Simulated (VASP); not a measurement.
# Al3GaAs4 (Pmm2) in VASP: a series of runs, part 2 of 2

VASP 6.6.1. Earlier steps stand in the parts before.

## 3. Single point, r2SCAN

This run uses another cell than the first one, of 22.86 Å³/atom.

Input file POSCAR:

```
Al3GaAs4
1.0
    4.0161484720      0.0000000000      0.0000000000
    0.0000000000      8.0282496333      0.0000000000
    0.0000000000      0.0000000000      5.6710988582
Al As Ga
3 4 1
Direct
    0.0000000000      0.7497988411      0.0000362120
    0.5000000000      0.0000000000      0.5005636556
    0.0000000000      0.2502011589      0.0000362120
    0.5000000000      0.7501811597      0.2495383796
    0.0000000000      0.0000000000      0.7503419566
    0.5000000000      0.2498188403      0.2495383796
    0.0000000000      0.5000000000      0.7502534569
    0.5000000000      0.5000000000      0.4996917477
```

Input file INCAR.step1:

```
ALGO     = Normal         # electronic algorithm
EDIFF    = 1E-5           # SCF threshold, eV
ENCUT    = 550            # plane-wave cutoff, eV
GGA      = PE             # functional
GGA_COMPAT= False        
ISMEAR   = -1             # smearing method
LASPH    = True           # aspherical terms in the spheres
LCHARG   = False          # write CHGCAR
LREAL    = False          # projectors in reciprocal space
LWAVE    = True           # write WAVECAR
NBANDS   = 31             # bands
NELM     = 120            # most SCF steps
PREC     = Accurate       # precision mode
SIGMA    = 0.02           # smearing width, eV
```

Input file INCAR.step2:

```
ALGO     = Normal         # electronic algorithm
EDIFF    = 1E-6           # SCF threshold, eV
ENCUT    = 550            # plane-wave cutoff, eV
GGA_COMPAT= False        
ISIF     = 2              # what is computed and relaxed
ISMEAR   = -1             # smearing method
ISTART   = 1            
LASPH    = True           # aspherical terms in the spheres
LCHARG   = False          # write CHGCAR
LMIXTAU  = True         
LREAL    = False          # projectors in reciprocal space
LWAVE    = False          # write WAVECAR
METAGGA  = R2SCAN         # meta-GGA
NBANDS   = 31             # bands
NELM     = 120            # most SCF steps
PREC     = Accurate       # precision mode
SIGMA    = 0.02           # smearing width, eV
```

Input file KPOINTS:

```
k-points
0
Gamma
  6 4 4
```

Potentials or basis: VASP PAW PBE potentials, release 64 (Al, As, Ga_d).

Launch:

```bash
$ cat potpaw_PBE.64/Al/POTCAR potpaw_PBE.64/As/POTCAR potpaw_PBE.64/Ga_d/POTCAR > POTCAR
$ cp INCAR.step1 INCAR
$ mpirun -np 1 vasp_std > vasp.out
$ cp INCAR.step2 INCAR
$ mpirun -np 1 vasp_std > vasp.out
```

OUTCAR:

```text
EDIFF = 1E-6
   ENCUT = 550
   ISIF = 2
   ISMEAR = -1
   ISTART = 1
   LASPH = True
   LREAL = False
   METAGGA = R2SCAN
   NELM = 120
   PREC = Accurate

 ion  position               nearest neighbor table
   1  0.000  0.750  0.000-   7 2.46   4 2.46   4 2.46   5 2.46
   2  0.500  0.000  0.501-   5 2.46   5 2.46   6 2.46   4 2.46
   3  0.000  0.250  0.000-   7 2.46   6 2.46   6 2.46   5 2.46
   4  0.500  0.750  0.250-   1 2.46   1 2.46   8 2.46   2 2.46
   5  0.000  0.000  0.750-   2 2.46   2 2.46   3 2.46   1 2.46
   6  0.500  0.250  0.250-   3 2.46   3 2.46   8 2.46   2 2.46
   7  0.000  0.500  0.750-   1 2.46   3 2.46   8 2.46   8 2.46
   8  0.500  0.500  0.500-   4 2.46   6 2.46   7 2.46   7 2.46

  LATTYP: Found a simple orthorhombic cell.
 ALAT       =     4.0161484720
 B/A-ratio  =     1.4120740052
 C/A-ratio  =     1.9989922408

  Lattice vectors:

 A1 = (  -4.0161484720,   0.0000000000,   0.0000000000)
 A2 = (   0.0000000000,   0.0000000000,   5.6710988582)
 A3 = (   0.0000000000,   8.0282496333,   0.0000000000)

Analysis of symmetry for initial positions (statically):
=====================================================================
 Subroutine PRICEL returns:
 Original cell was already a primitive cell.

 Routine SETGRP: Setting up the symmetry group for a
 simple orthorhombic supercell.

 Subroutine GETGRP returns: Found  4 space group operations
 (whereof  4 operations were pure point group operations)
 out of a pool of  8 trial point group operations.

The static configuration has the point symmetry C_2v.

Analysis of symmetry for dynamics (positions and initial velocities):
=====================================================================
 Subroutine PRICEL returns:
 Original cell was already a primitive cell.

[... 140 lines left out ...]
  volume/ion in A,a.u.               =      22.86       154.24
  Fermi-wavevector in a.u.,A,eV,Ry     =   1.002594  1.894629 13.676518  1.005196
  Thomas-Fermi vector in A             =   2.135092
   LORBIT       =      0    0 simple, 1 ext, 2 COOP (PROOUT), +10 PAW based schemes
   METAGGA = R2SCAN    functional components
   LHFCALC =     F    Hartree Fock is set to
   AEXX    =    0.0000 exact exchange contribution
   IVDW    =     0    specifies the selected vdW correction
   LEPSILON=     F    determine dielectric tensor
   LRPA    =     F    only Hartree local field effects (RPA)
 non-spin polarized calculation
  energy-cutoff  :      550.00
  volume of cell :      182.85
 maximum number of plane-waves:      5396
 NGX is ok and might be reduce to    32
   NGX = 15   NGY = 31   NGZ = 21

 number of electron      42.0000010 magnetization

 Free energy of the ion-electron system (eV)
  ---------------------------------------------------
  ext. energy  EPLUGINS =         0.00000000
  ---------------------------------------------------
  free energy    TOTEN  =       -95.11557931 eV

  energy without entropy =      -95.11557931  energy(sigma->0) =      -95.11557931

 E-fermi :   4.0226     XC(G=0):  -9.6131

 val. band max:        3.5901305976   @ k =   0.0000   0.0000   0.0000
 cond. band min:       5.3859874934   @ k =   0.5000   0.0000   0.0000
 fundamental gap:      1.7958568959
 Fermi energy:         4.0225565702

 k-point     1 :       0.0000    0.0000    0.0000
  band No.  band energies     occupation
      1     -11.3398      2.00000
      2     -11.3155      2.00000
      3     -11.2807      2.00000
      4     -11.2295      2.00000
      5     -11.2178      2.00000
      6      -8.9046      2.00000
[... 805 lines left out ...]
     30      10.2949      0.00000
     31      10.3561      0.00000

 [... further k-points ...]

------------------------ aborting loop because EDIFF is reached ----------------------------------------

  FORCE on cell =-STRESS in cart. coord.  units (eV):
  Direction    XX          YY          ZZ          XY          YZ          ZX
  --------------------------------------------------------------------------------------
  -------------------------------------------------------------------------------------
  Total       -0.0146658     -0.0249756     -0.0273841      0.0000000      0.0000000      0.0000000
  in kB       -0.1285047     -0.2188412     -0.2399447      0.0000000      0.0000000      0.0000000
  external PRESSURE =      -0.1957635 kB  Pullay stress =       0.0000000 kB

 VOLUME and BASIS-vectors are now :
 -----------------------------------------------------------------------------
  energy-cutoff  :      550.00
  volume of cell :      182.85
      direct lattice vectors                 reciprocal lattice vectors
     4.016148472  0.000000000  0.000000000     0.248994779  0.000000000  0.000000000
     0.000000000  8.028249633  0.000000000     0.000000000  0.124560153  0.000000000
     0.000000000  0.000000000  5.671098858     0.000000000  0.000000000  0.176332669

 POSITION                                       TOTAL-FORCE (eV/Angst)
 -----------------------------------------------------------------------------------
      0.00000      6.01957      0.00021         0.000000     -0.001696      0.000445
      2.00807      0.00000      2.83875         0.000000      0.000000     -0.001307
      0.00000      2.00868      0.00021        -0.000000      0.001696      0.000445
      2.00807      6.02264      1.41516         0.000000      0.014370     -0.007805
      0.00000      0.00000      4.25526         0.000000      0.000000      0.000350
      2.00807      2.00561      1.41516         0.000000     -0.014370     -0.007805
      0.00000      4.01412      4.25476         0.000000      0.000000      0.013820
      2.00807      4.01412      2.83380         0.000000      0.000000      0.001857
 -----------------------------------------------------------------------------------
    total drift:                                0.000000     -0.000000     -0.000165

  FREE ENERGIE OF THE ION-ELECTRON SYSTEM (eV)
  ---------------------------------------------------
  free  energy   TOTEN  =       -95.1155793061 eV

  energy  without entropy=      -95.1155793061  energy(sigma->0) =      -95.11557931
```

OSZICAR.step1:

```text
N       E                     dE             d eps       ncg     rms          rms(c)
DAV:   1     0.243982977985E+03    0.24398E+03   -0.17416E+04  2260   0.137E+03
DAV:   2    -0.517952453925E+01   -0.24916E+03   -0.23505E+03  2490   0.314E+02
DAV:   3    -0.359956373984E+02   -0.30816E+02   -0.30281E+02  2729   0.958E+01
DAV:   4    -0.371769411451E+02   -0.11813E+01   -0.11778E+01  2826   0.198E+01
DAV:   5    -0.372027084194E+02   -0.25767E-01   -0.25759E-01  2824   0.283E+00    0.628E+00
DAV:   6    -0.364807359137E+02    0.72197E+00   -0.10950E+00  3191   0.869E+00    0.364E+00
DAV:   7    -0.363689451226E+02    0.11179E+00   -0.69616E-01  2658   0.310E+00    0.118E+00
DAV:   8    -0.363702077897E+02   -0.12627E-02   -0.60110E-02  2658   0.215E+00    0.235E-01
DAV:   9    -0.363712302283E+02   -0.10224E-02   -0.59234E-03  3129   0.912E-01    0.109E-01
DAV:  10    -0.363714761174E+02   -0.24589E-03   -0.55027E-04  2615   0.136E-01    0.560E-02
DAV:  11    -0.363717068254E+02   -0.23071E-03   -0.32301E-04  2584   0.992E-02    0.117E-02
DAV:  12    -0.363717089308E+02   -0.21055E-05   -0.13201E-05  2429   0.260E-02
   1 F= -.36371709E+02 E0= -.36371709E+02  d E =-.241426E-10
```

It took 25 min on 1 thread of AMD EPYC 9755, shared host; peak memory 0.45 GiB.

What came out:

```yaml
Free_energy: -95.1156 eV
Pressure: 0.0 GPa
Largest_force: 0.016 eV/Å
Band_gap_on_the_k_mesh: 1.80 eV
```

Forces on the atoms (eV/Å):
```
Al   0.000 -0.002  0.000
Al   0.000  0.000 -0.001
Al   0.000  0.002  0.000
As   0.000  0.014 -0.008
As   0.000  0.000  0.000
As   0.000 -0.014 -0.008
As   0.000  0.000  0.014
Ga   0.000  0.000  0.002
```

Caveat: the PAW data sets were made with another functional, which shifts forces and pressure a little. A k mesh can miss the band edges.

## 4. Single point, r2SCAN

This run uses another cell than the first one, of 22.86 Å³/atom.

POSCAR is that of step 3.

Input file INCAR.step1:

```
SYSTEM = Al3GaAs4
ALGO     = Normal         ! electronic algorithm
EDIFF    = 1E-5           ! SCF threshold, eV
ENCUT    = 550            ! plane-wave cutoff, eV
GGA      = PE             ! functional
GGA_COMPAT= .FALSE.      
ISMEAR   = 0              ! smearing method
LASPH    = .TRUE.         ! aspherical terms in the spheres
LCHARG   = .FALSE.        ! write CHGCAR
LREAL    = .FALSE.        ! projectors in reciprocal space
LWAVE    = .TRUE.         ! write WAVECAR
NBANDS   = 31             ! bands
NELM     = 120            ! most SCF steps
PREC     = Accurate       ! precision mode
SIGMA    = 0.01           ! smearing width, eV
```

Input file INCAR.step2:

```
SYSTEM = Al3GaAs4
ALGO     = Normal         ! electronic algorithm
EDIFF    = 1E-6           ! SCF threshold, eV
ENCUT    = 550            ! plane-wave cutoff, eV
GGA_COMPAT= .FALSE.      
ISIF     = 2              ! what is computed and relaxed
ISMEAR   = 0              ! smearing method
ISTART   = 1            
LASPH    = .TRUE.         ! aspherical terms in the spheres
LCHARG   = .FALSE.        ! write CHGCAR
LMIXTAU  = .TRUE.       
LREAL    = .FALSE.        ! projectors in reciprocal space
LWAVE    = .FALSE.        ! write WAVECAR
METAGGA  = R2SCAN         ! meta-GGA
NBANDS   = 31             ! bands
NELM     = 120            ! most SCF steps
PREC     = Accurate       ! precision mode
SIGMA    = 0.01           ! smearing width, eV
```

Input file KPOINTS:

```
k-points
0
G
  6 4 4
  0 0 0
```

Launch:

```bash
$ cat potpaw_PBE.64/Al/POTCAR potpaw_PBE.64/As/POTCAR potpaw_PBE.64/Ga_d/POTCAR > POTCAR
$ cp INCAR.step1 INCAR
$ mpirun -np 1 vasp_std > vasp.out
$ cp INCAR.step2 INCAR
$ mpirun -np 1 vasp_std > vasp.out
```

It took 21 min on 1 thread of AMD EPYC 9755, shared host; peak memory 0.44 GiB.

The run converged. Its results:

```yaml
Free_energy: -95.1156 eV
Pressure: 0.0 GPa
Largest_force: 0.016 eV/Å
Band_gap_on_the_k_mesh: 1.80 eV
```

Forces on the atoms (eV/Å):
```
Al   0.000 -0.002  0.000
Al   0.000  0.000 -0.001
Al   0.000  0.002  0.000
As   0.000  0.014 -0.008
As   0.000  0.000  0.000
As   0.000 -0.014 -0.008
As   0.000  0.000  0.014
Ga   0.000  0.000  0.002
```

Levels at points of the mesh, in eV from the valence-band top:
| k point | band 19 | band 20 | band 21 | band 22 | band 23 | band 24 |
| --- | --- | --- | --- | --- | --- | --- |
| (0.00, 0.00, 0.00) | -0.01 | 0.00 | 0.00 | 1.80 | 2.02 | 2.62 |
| (0.50, 0.00, 0.00) | -2.34 | -1.02 | -0.99 | 1.80 | 1.80 | 2.13 |
| (0.00, 0.50, 0.00) | -1.08 | -0.29 | -0.12 | 2.51 | 2.52 | 3.41 |
| (0.50, 0.50, 0.00) | -2.18 | -2.17 | -2.16 | 2.98 | 3.08 | 3.23 |
| (0.00, 0.00, 0.50) | -0.94 | -0.89 | -0.89 | 1.86 | 2.57 | 2.81 |
| (0.50, 0.00, 0.50) | -0.94 | -0.90 | -0.89 | 1.99 | 2.56 | 4.74 |
| (0.00, 0.50, 0.50) | -1.27 | -1.24 | -1.08 | 2.75 | 3.36 | 3.43 |
| (0.50, 0.50, 0.50) | -1.68 | -1.64 | -1.62 | 3.47 | 4.01 | 4.07 |

Caveat: the PAW data sets were made with another functional, which shifts forces and pressure a little.

## 5. Summary

| level | cell | cutoff (eV) | smearing | gap on the mesh (eV) | pressure (GPa) | largest force (eV/Å) |
| --- | --- | --- | --- | --- | --- | --- |
| PBE | a = 4.057, b = 8.109, c = 5.726 Å, 8 atoms, atomic positions A | 500 | fermi-dirac 0.02 eV | 1.31 | 0.2 | - |
| r2SCAN | a = 4.016, b = 8.028, c = 5.671 Å, 8 atoms, atomic positions B | 550 | fermi-dirac 0.02 eV | 1.80 | 0.0 | 0.02 |
| r2SCAN | a = 4.016, b = 8.028, c = 5.671 Å, 8 atoms, atomic positions B | 550 | gaussian 0.01 eV | 1.80 | 0.0 | 0.02 |

Alike in all rows: task single point; potentials or basis VASP PAW PBE potentials, release 64 (Al, As, Ga_d); no spin polarisation; k mesh 6 × 4 × 4.

Caveats: the PAW data sets were made with another functional, which shifts forces and pressure a little (at least some runs).

Absolute energies hang on the potentials; compare differences alone.
